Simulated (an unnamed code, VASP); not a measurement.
In2GaP3: VASP beside the unnamed code

POSCAR

```
In2GaP3
1.0
    4.0705851211      0.0000000000      0.0000000000
   -2.0352925605      3.5252301231      0.0000000000
    0.0000000000      0.0000000000      9.9997414922
Ga In P
1 2 3
Direct
    0.0000000000      0.0000000000      0.0009124447
    0.6666666667      0.3333333333      0.6736664668
    0.3333333333      0.6666666667      0.3274886933
    0.6666666667      0.3333333333      0.9295554605
    0.3333333333      0.6666666667      0.5818573287
    0.0000000000      0.0000000000      0.2365196061
```

File INCAR.step1:

```
SYSTEM = In2GaP3
PREC = Accurate ; ENCUT = 520
EDIFF = 1E-5 ; ISMEAR = 0
SIGMA = 0.01 ; LREAL = .FALSE.
LASPH = .TRUE. ; NELM = 80
ALGO = Normal ; ISIF = 2
LWAVE = .TRUE. ; LCHARG = .FALSE.
NBANDS = 36 ; GGA = PE
KPAR = 4
```

File INCAR.step2:

```
SYSTEM = In2GaP3
PREC = Accurate ; ENCUT = 520
EDIFF = 1E-7 ; ISMEAR = 0
SIGMA = 0.01 ; LREAL = .FALSE.
LASPH = .TRUE. ; NELM = 80
ALGO = Normal ; ISIF = 2
LWAVE = .FALSE. ; LCHARG = .FALSE.
GGA = PE ; LHFCALC = .TRUE.
AEXX = 0.25 ; PRECFOCK = Fast
NBANDS = 36 ; ISTART = 1
KPAR = 4
```

KPOINTS

```
regular mesh
0
G
  6 6 2
  0 0 0
```

Input for the unnamed code:

```yaml
crystal:
  lattice:
    - [4.0705851211, 0.0, 0.0]
    - [-2.0352925605, 3.5252301231, 0.0]
    - [0.0, 0.0, 9.9997414922]
  atoms:
    - { symbol: Ga, position: [0.0, 0.0, 0.0009124447] }
    - { symbol: In, position: [0.6666666667, 0.3333333333, 0.6736664668] }
    - { symbol: In, position: [0.3333333333, 0.6666666667, 0.3274886933] }
    - { symbol: P, position: [0.6666666667, 0.3333333333, 0.9295554605] }
    - { symbol: P, position: [0.3333333333, 0.6666666667, 0.5818573287] }
    - { symbol: P, position: [0.0, 0.0, 0.2365196061] }
kpoints:
  mp_grid: { grid: [6, 6, 2] }
  band_path:
    path:
      - [0.0, 0.0, 0.0]
      - [0.5, 0.0, 0.0]
      - [0.3333333333, 0.3333333333, 0.0]
      - [0.0, 0.0, 0.5]
      - [0.5, 0.0, 0.5]
      - [0.3333333333, 0.3333333333, 0.5]
    npoints: 1
hamiltonian:
  xc: pbe0
scf:
  occupations: { method: fixed }
  n_extra_bands: 5
output:
  forces: true
  stress: true
  eigenvalues: true
```

Alike in both runs: task single point; functional PBE0; k mesh 6 × 6 × 2; no spin polarisation.

|  | VASP | unnamed code |
| --- | --- | --- |
| version | VASP 6.6.1 | unnamed code |
| potentials or method | VASP PAW PBE potentials, release 64 (Ga_d, In_d, P) | plane waves, PAW |
| plane-wave cutoff (eV) | 520 | 420 |
| occupations | gaussian, width 0.01 eV | fixed |
| valence electrons in the cell | 54 | 54 |

VASP gave:

* gap on the k mesh at the Fermi level (eV): 1.98
* pressure (GPa): -0.4
* rms of the force components (eV/Å): 0.021

Q: What did the unnamed code give for the same quantities?

A: gap on the k mesh at the Fermi level (eV): 1.96; pressure (GPa): -0.2; rms of the force components (eV/Å): 0.022.

Atom by atom the forces differ by 0.003 eV/Å (rms over components). The unnamed code's warnings: stress exchange threshold loose, stress scf threshold loose.

Cost of the runs:

- unnamed code: 114 s of wall time on 4 threads of an Arm Neoverse V2, started by `dft run input.yaml --threads 4 --pin off --max-ram 6451MiB --backend cpu --events-out ev --progress --plain --runs-dir out`.

Each time is that of a single run on a host shared with other jobs, which can slow it. A time includes anything else that the run computed. The unnamed code was a development build. These times show the scale of the cost.
